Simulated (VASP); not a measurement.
A run of VASP 6.6.1:

The input INCAR:

```
ALGO = Fast
EDIFF = 1E-7
ENCUT = 520
GGA = PE
ISIF = 2
ISMEAR = 0
IVDW = 12
LASPH = T
LCHARG = F
LREAL = F
LWAVE = F
NBANDS = 49
NELM = 80
PREC = Accurate
SIGMA = 0.15
```

File KPOINTS:

```
k-points
0
Gamma
  14 14 3
```

POSCAR

```
MoS2
1.0
   -1.5671157456     -2.7143240927      0.0000000000
    1.5671157456     -2.7143240927      0.0000000000
    0.0000000000     -4.5238734879     21.0649660373
Mo S
3 6
Direct
    0.4110375247      0.4110375247      0.7067549704
    0.2155314151      0.2155314151      0.1413623019
    0.3132844699      0.3132844699      0.4240586361
    0.5832204779      0.5832204779      0.5001354265
   -0.3190264673     -0.3190264673      0.7828317607
    0.4854674231      0.4854674231      0.2174390923
    0.9455954070      0.9455954070      0.0652855116
    0.0433484619      0.0433484619      0.3479818458
    0.1411015167      0.1411015167      0.6306781800
```

Potentials or basis: VASP PAW PBE potentials, release 64 (Mo_sv, S).

Command:

```sh
$ cat potpaw_PBE.64/Mo_sv/POTCAR potpaw_PBE.64/S/POTCAR > POTCAR
$ mpirun -np 1 vasp_std > vasp.out
```

Hardware: 1 thread of Oxide Virtual Turin-like Processor, on a shared host.

Estimate the wall time of this run.

Run time: 41 min on 1 thread of Oxide Virtual Turin-like Processor, with other jobs on the host, peak memory 1 GiB. Counts: scf iterations 20, k points 162.
